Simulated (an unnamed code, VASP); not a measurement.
## Two plane-wave programs on Si6Ru

File INCAR:

```
ALGO     = Normal         # electronic algorithm
EDIFF    = 1E-7           # SCF threshold, eV
EDIFFG   = -0.01          # ionic threshold
ENCUT    = 600            # plane-wave cutoff, eV
GGA      = PE             # functional
IBRION   = 2              # ionic algorithm
ISIF     = 3              # what is computed and relaxed
ISMEAR   = 0              # smearing method
LASPH    = True           # aspherical terms in the spheres
LCHARG   = False          # write CHGCAR
LREAL    = False          # projectors in reciprocal space
LWAVE    = False          # write WAVECAR
NELM     = 80             # most SCF steps
NSW      = 100            # ionic steps
PREC     = Accurate       # precision mode
SIGMA    = 0.1            # smearing width, eV
```

The input KPOINTS:

```
k-points
0
Gamma
  12 12 4
```

Contents of POSCAR:

```
Si6Ru
1.0
    3.9476860112      0.0000000000      0.0000000000
   -1.9738430056      3.4187963719      0.0000000000
    0.0000000000      0.0000000000     10.0956802249
Si Ru
6 1
Direct
    0.3333333333      0.6666666667      0.0697545124
    0.6666666667      0.3333333333      0.9302454876
    0.3333333333      0.6666666667      0.3081086844
    0.0000000000      0.0000000000      0.3822723110
    0.6666666667      0.3333333333      0.6918913156
    0.0000000000      0.0000000000      0.6177276890
    0.0000000000      0.0000000000      0.0000000000
```

Input for the unnamed code:

```yaml
crystal:
  lattice:
    - [3.9476860112, 0.0, 0.0]
    - [-1.9738430056, 3.4187963719, 0.0]
    - [0.0, 0.0, 10.0956802249]
  atoms:
    - { symbol: Si, position: [0.3333333333, 0.6666666667, 0.0697545124] }
    - { symbol: Si, position: [0.6666666667, 0.3333333333, 0.9302454876] }
    - { symbol: Si, position: [0.3333333333, 0.6666666667, 0.3081086844] }
    - { symbol: Si, position: [0.0, 0.0, 0.382272311] }
    - { symbol: Si, position: [0.6666666667, 0.3333333333, 0.6918913156] }
    - { symbol: Si, position: [0.0, 0.0, 0.617727689] }
    - { symbol: Ru, position: [0.0, 0.0, 0.0] }
basis:
  ecutwfc: 420
kpoints:
  mp_grid: { grid: [12, 12, 4] }
hamiltonian:
  xc: pbe
scf:
  occupations: { method: gaussian, width: 0.1 }
output:
  forces: true
  stress: true
  eigenvalues: true
relax:
  adjacent_minimum: "off"
  f_tol: 0.01
  max_steps: 80
  cell: { stress_tol: 0.05 }
```

Alike in both runs: task relaxation of cell and atoms; functional PBE; k mesh 12 × 12 × 4; occupations gaussian, width 0.1 eV; no spin polarisation.

|  | VASP | unnamed code |
| --- | --- | --- |
| version | VASP 6.6.1 | unnamed code |
| potentials or method | VASP PAW PBE potentials, release 64 (Si, Ru_pv) | scalar-relativistic, plane waves, PAW |
| plane-wave cutoff (eV) | 600 | 420 |
| valence electrons in the cell | 38 | 40 |

VASP gave:

```
gap on the k mesh at the Fermi level, each at its own relaxed structure (eV)  : none
relaxed volume (Å³/atom)                                                      : 19.41
relaxed length of the cell vector where the two differ most in proportion (Å) : 10.083
```

**Question.** Estimate the unnamed code's values.

**Answer.** gap on the k mesh at the Fermi level, each at its own relaxed structure (eV): none; relaxed volume (Å³/atom): 19.42; relaxed length of the cell vector where the two differ most in proportion (Å): 10.088.

A gap of «none» marks a metal or a gap that the smearing closes. VASP's potentials hold 38 valence electrons a cell and the unnamed code's 40, so a difference there can come from the potentials and not from the codes.

Cost of the runs:

|  | unnamed code | VASP |
| --- | --- | --- |
| wall time | 81 s | not given |
| run on | 1 thread | 1 core |
| processor | AMD EPYC 7R43 (Zen 3) | AMD EPYC 9R45 (Zen 5) |
| launch command | `dft run input.yaml --threads 1 --pin off --max-ram 2560MiB --backend cpu --events-out ev --progress --plain --runs-dir out` | `mpirun -np 1 vasp_std > vasp.out` |

Each run was timed once on a shared host, so it is rough. The unnamed code's time covers its whole relaxation, of 4 steps. The unnamed code was a development build.
